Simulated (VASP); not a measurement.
# SrO (P-6m2) in VASP: elastic constants with PBEsol

Aim: the elastic constants of SrO with PBEsol.

All numbers are computed with VASP 6.6.1; they aren't measurements. Logs are shortened: lines on timing, memory, paths and dates and some standing lists are left out, and cuts for length are marked.

## (1) The cell of the first run

It takes space group P-6m2 (No. 187, hexagonal). The conventional cell has a = 3.478 Å, b = 3.478 Å, c = 3.158 Å, α = 90.00°, β = 90.00°, γ = 120.00°. Sr (site symmetry -6m2) has 6 O at 2.55 Å and 8 Sr at 3.16 to 3.48 Å within 3.5 Å. O (site symmetry -6m2) has 6 Sr at 2.55 Å and 8 O at 3.16 to 3.48 Å within 3.5 Å.

## (2) Elastic constants, PBEsol

INCAR

```
ALGO     = Normal         # electronic algorithm
EDIFF    = 1E-8           # SCF threshold, eV
ENCUT    = 600            # plane-wave cutoff, eV
GGA      = PS             # functional
IBRION   = 6              # ionic algorithm
ISIF     = 3              # what is computed and relaxed
ISMEAR   = 0              # smearing method
LASPH    = True           # aspherical terms in the spheres
LCHARG   = False          # write CHGCAR
LREAL    = False          # projectors in reciprocal space
LWAVE    = False          # write WAVECAR
NBANDS   = 15             # bands
NELM     = 60             # most SCF steps
NFREE    = 2            
NSW      = 1              # ionic steps
POTIM    = 0.015          # step
PREC     = Accurate       # precision mode
SIGMA    = 0.01           # smearing width, eV
```

KPOINTS

```
k-points
0
Gamma
  12 12 10
```

POSCAR

```
SrO
1.0
    3.4780402384      0.0000000000      0.0000000000
   -1.7390201192      3.0120712019      0.0000000000
    0.0000000000      0.0000000000      3.1580084576
Sr O
1 1
Direct
    0.0000000000      0.0000000000      0.0000000000
    0.6666666667      0.3333333333      0.5000000000
```

Potentials or basis: VASP PAW PBE potentials, release 64 (Sr_sv, O).

On the command line:

```sh
cat potpaw_PBE.64/Sr_sv/POTCAR potpaw_PBE.64/O/POTCAR > POTCAR
mpirun -np 1 vasp_std > vasp.out
```

OUTCAR:

```text
EDIFF = 1E-8
   ENCUT = 600
   GGA = PS
   IBRION = 6
   ISIF = 3
   ISMEAR = 0
   LASPH = True
   LREAL = False
   NELM = 60
   NFREE = 2
   NSW = 1
   POTIM = 0.015
   PREC = Accurate

 ion  position               nearest neighbor table
   1  0.000  0.000  0.000-   2 2.55   2 2.55   2 2.55   2 2.55   2 2.55   2 2.55
   2  0.667  0.333  0.500-   1 2.55   1 2.55   1 2.55   1 2.55   1 2.55   1 2.55

  LATTYP: Found a hexagonal cell.
 ALAT       =     3.4780402384
 C/A-ratio  =     0.9079850264

  Lattice vectors:

 A1 = (   3.4780402384,   0.0000000000,   0.0000000000)
 A2 = (  -1.7390201192,   3.0120712019,   0.0000000000)
 A3 = (   0.0000000000,   0.0000000000,   3.1580084576)

Analysis of symmetry for initial positions (statically):
=====================================================================
 Subroutine PRICEL returns:
 Original cell was already a primitive cell.

 Routine SETGRP: Setting up the symmetry group for a
 hexagonal supercell.

 Subroutine GETGRP returns: Found 12 space group operations
 (whereof 12 operations were pure point group operations)
 out of a pool of 24 trial point group operations.

The static configuration has the point symmetry D_3h.

Analysis of symmetry for dynamics (positions and initial velocities):
=====================================================================
 Subroutine PRICEL returns:
 Original cell was already a primitive cell.

 Routine SETGRP: Setting up the symmetry group for a
 hexagonal supercell.

 Subroutine GETGRP returns: Found 12 space group operations
 (whereof 12 operations were pure point group operations)
 out of a pool of 24 trial point group operations.

The dynamic configuration has the point symmetry D_3h.

 Subroutine INISYM returns: Found 12 space group operations
 (whereof 12 operations are pure point group operations),
[... 356 lines left out ...]
     10       6.0782      0.00000
     11       9.9396      0.00000
     12       9.9396      0.00000
     13      12.7598      0.00000
     14      12.7598      0.00000
[... 401 lines left out ...]
      2     -14.5969      2.00000
      3     -12.6468      2.00000
      4     -12.3404      2.00000
      5     -11.4842      2.00000
      6       0.1283      2.00000
      7       1.4850      2.00000
      8       1.5356      2.00000
      9       6.0503      0.00000
     10       8.5181      0.00000
     11       9.8863      0.00000
     12      11.2933      0.00000
     13      11.8092      0.00000
     14      12.4350      0.00000
     15      17.1212      0.00000

 [... further k-points ...]
[... 5 lines left out ...]
  --------------------------------------------------------------------------------------
  -------------------------------------------------------------------------------------
  Total        0.1233082      0.1233082      0.1533571      0.0000000      0.0000000      0.0000000
  in kB        5.9715839      5.9715839      7.4267934      0.0000000      0.0000000      0.0000000
  external PRESSURE =       6.4566537 kB  Pullay stress =       0.0000000 kB
[... 17 lines left out ...]
  FREE ENERGIE OF THE ION-ELECTRON SYSTEM (eV)
  ---------------------------------------------------
  free  energy   TOTEN  =       -12.2448410771 eV

  energy  without entropy=      -12.2448410771  energy(sigma->0) =      -12.24484108

 INTERNAL STRAIN TENSORS FROM STRAINED CELLS
 ============================================

 INTERNAL STRAIN TENSOR FOR ION    1 for displacements in x,y,z  (eV/Angst):
          X           Y           Z          XY          YZ          ZX
  --------------------------------------------------------------------------------
  x     0.00000    -0.00000     0.00000     1.32148     0.00000     0.00000
  y     1.32601    -1.32758     0.00000    -0.00001    -0.00022     0.00004
  z     0.00000     0.00000     0.00000     0.00000     0.00079     0.00000

 INTERNAL STRAIN TENSORS FROM DISPLACED ATOMS
 ============================================

 INTERNAL STRAIN TENSOR FOR ION    1 for displacements in x,y,z  (eV/Angst):
          X           Y           Z          XY          YZ          ZX
  --------------------------------------------------------------------------------
  x    -0.00000     0.00000     0.00000     1.31728     0.00000     0.00000
  y     1.31728    -1.31728     0.00000     0.00000     0.00000     0.00000
  z     0.00000     0.00000     0.00000     0.00000     0.00000     0.00000

 INTERNAL STRAIN TENSOR FOR ION    2 for displacements in x,y,z  (eV/Angst):
          X           Y           Z          XY          YZ          ZX
  --------------------------------------------------------------------------------
  x     0.00000     0.00000     0.00000    -1.32307     0.00000     0.00000
  y    -1.32307     1.32307     0.00000     0.00000     0.00000     0.00000
  z     0.00000     0.00000     0.00000     0.00000     0.00000     0.00000

 Eigenvectors and eigenvalues of the dynamical matrix
 ----------------------------------------------------

   1 f  =    7.672000 THz    48.204596 2PiTHz  255.910364 cm-1    31.728827 meV
             X         Y         Z           dx          dy          dz
      0.000000  0.000000  0.000000     0.000000    0.393062   -0.000000
      1.739020  1.004024  1.579004     0.000000   -0.919512    0.000000
[... 21 lines left out ...]
   6 f/i=    0.003664 THz     0.023024 2PiTHz    0.122231 cm-1     0.015155 meV
             X         Y         Z           dx          dy          dz
      0.000000  0.000000  0.000000     0.000000   -0.000000    0.919332
      1.739020  1.004024  1.579004     0.000000   -0.000000    0.393482

--------------------------------------------------------------------------------------------------------

 ELASTIC MODULI CONTR FROM IONIC RELAXATION (kBar)
 Direction    XX          YY          ZZ          XY          YZ          ZX
 --------------------------------------------------------------------------------
 XX         -25.8978     25.8978      0.0000      0.0000      0.0000      0.0000
 YY          25.8978    -25.8978      0.0000     -0.0000      0.0000      0.0000
 ZZ           0.0000      0.0000      0.0000      0.0000      0.0000      0.0000
 XY           0.0000     -0.0000      0.0000    -25.8978      0.0000      0.0000
 YZ           0.0000      0.0000      0.0000      0.0000      0.0000      0.0000
 ZX           0.0000      0.0000      0.0000      0.0000      0.0000      0.0000
 --------------------------------------------------------------------------------

 TOTAL ELASTIC MODULI (kBar)
 Direction    XX          YY          ZZ          XY          YZ          ZX
 --------------------------------------------------------------------------------
 XX        1613.0836    721.8966    187.0986      0.0000      0.0000      0.0000
 YY         721.8966   1613.0836    187.0986     -0.0000      0.0000     -0.0000
 ZZ         187.0986    187.0986   2716.5112      0.0000      0.0000      0.0000
 XY           0.0000     -0.0000      0.0000    445.5935      0.0000      0.0000
 YZ          -0.0000      0.0000      0.0000      0.0000    140.7569      0.0000
 ZX           0.0000      0.0000      0.0000      0.0000      0.0000    140.7569
 --------------------------------------------------------------------------------
```

OSZICAR:

```text
N       E                     dE             d eps       ncg     rms          rms(c)
DAV:   1     0.740454770788E+02    0.74045E+02   -0.93316E+03  3420   0.118E+03
DAV:   2    -0.107935810903E+02   -0.84839E+02   -0.78611E+02  4570   0.237E+02
[... 260 lines left out ...]
DAV:   4    -0.122448441179E+02   -0.22816E-05   -0.14964E-04  5749   0.946E-02    0.218E-02
DAV:   5    -0.122448417691E+02    0.23489E-05   -0.57523E-06  5779   0.232E-02    0.135E-02
DAV:   6    -0.122448409828E+02    0.78629E-06   -0.42212E-06  5525   0.223E-02    0.379E-03
DAV:   7    -0.122448410498E+02   -0.67021E-07   -0.74894E-07  5546   0.662E-03    0.163E-03
DAV:   8    -0.122448410778E+02   -0.27969E-07   -0.24674E-08  5966   0.161E-03    0.616E-04
DAV:   9    -0.122448410771E+02    0.62573E-09   -0.37248E-09  2535   0.578E-04
  21 F= -.12244841E+02 E0= -.12244841E+02  d E =-.151726-145
```

Run time: 36 min. Hardware: 1 thread of Intel Xeon Platinum 8259CL at 2.50GHz (Skylake/Cascade Lake), shared host; peak memory 0.55 GiB.

Results:

```
Voigt bulk modulus                                      : 91 GPa
Highest phonon frequency at Γ, LO-TO splitting left out : 256 cm⁻¹
```

Phonon frequencies in cm⁻¹ (negative: imaginary):
```csv
q point,frequencies
"(0.000, 0.000, 0.000)",0 0 0 212 256 256
```

Elastic tensor in Voigt notation (GPa, in the Cartesian axes of the cell as first typed):
```
162  73  19   0   0   0
 73 162  19   0   0   0
 19  19 272   0   0   0
  0   0   0  14   0   0
  0   0   0   0  14   0
  0   0   0   0   0  45
```

Clamped-ion elastic tensor (GPa):
```
165  70  19   0   0   0
 70 165  19   0   0   0
 19  19 272   0   0   0
  0   0   0  14   0   0
  0   0   0   0  14   0
  0   0   0   0   0  47
```

Note on the elastic constants: the cell is under a pressure of 0.64 GPa, the mean of the first three numbers on the first "in kB" line of OUTCAR. That line isn't among those quoted here. VASP's IBRION = 6 tables leave the pressure out of the nine constants of the upper-left block (C11, C12, …, C33). This is a convention, and it matters only for a stressed cell: the moduli and the test of stability need the slopes of stress against strain, which include it. So 0.64 GPa was added to those nine, and the others, such as C44, are unchanged. That makes C11 162 GPa in place of 161, and the Voigt bulk modulus 91 GPa in place of 90. The table in the OUTCAR excerpt is as VASP printed it.

Caveat: the PAW data sets were made with another functional, which shifts forces and pressure a little.
